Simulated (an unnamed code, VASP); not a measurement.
Two plane-wave programs on Au

```
Au
1.0
     2.72193    0.00000    0.00000
    -1.36097    2.35726    0.00000
     0.00000    0.00000    4.91034
Au
2
Cartesian
  0.0000 1.5715 3.6828
  1.3610 0.7858 1.2276
```

Change from the starting cell: strain -0.050 along x and y, +0.025 along z, atoms carried along.

Alike in both runs: task single point; functional PBEsol; k mesh 24 × 24 × 12; occupations gaussian, width 0.15 eV; no spin polarisation.

```csv
,VASP,unnamed code
version,VASP 6.6.1,unnamed code
potentials or method,"VASP PAW PBE potentials, release 64 (Au)","scalar-relativistic, plane waves, PAW"
plane-wave cutoff (eV),520,420
valence electrons in the cell,22,38
```

The unnamed code gave:

- gap on the k mesh at the Fermi level (eV): none
- pressure (GPa): 19.1
- traceless stress, the component that is largest in VASP (GPa): -9.45

What did VASP give for the same quantities?

gap on the k mesh at the Fermi level (eV): none; pressure (GPa): 18.8; traceless stress, the component that is largest in VASP (GPa): -9.40.

VASP's potentials were made for PBE, not for PBEsol. A gap of «none» marks a metal or a gap that the smearing closes. VASP's potentials hold 22 valence electrons a cell and the unnamed code's 38, so a difference there can come from the potentials and not from the codes.

Spin-orbit coupling is off throughout.

Cost of the runs:

|  | VASP | unnamed code |
| --- | --- | --- |
| wall time | not given | 3 s |
| run on | 1 core | 2 threads |
| processor | AMD EPYC 9R45 (Zen 5) | Intel Xeon 6975P-C (Granite Rapids) |
| launch command | `mpirun -np 1 vasp_std > vasp.out` | `dft run input.yaml --threads 2 --pin off --max-ram 5120MiB --backend cpu --events-out ev --progress --plain --runs-dir out` |

Each time is that of a single run on a shared host, so it is rough. A time includes anything else that the run computed. The unnamed code was a development build. These times show the scale of the cost.
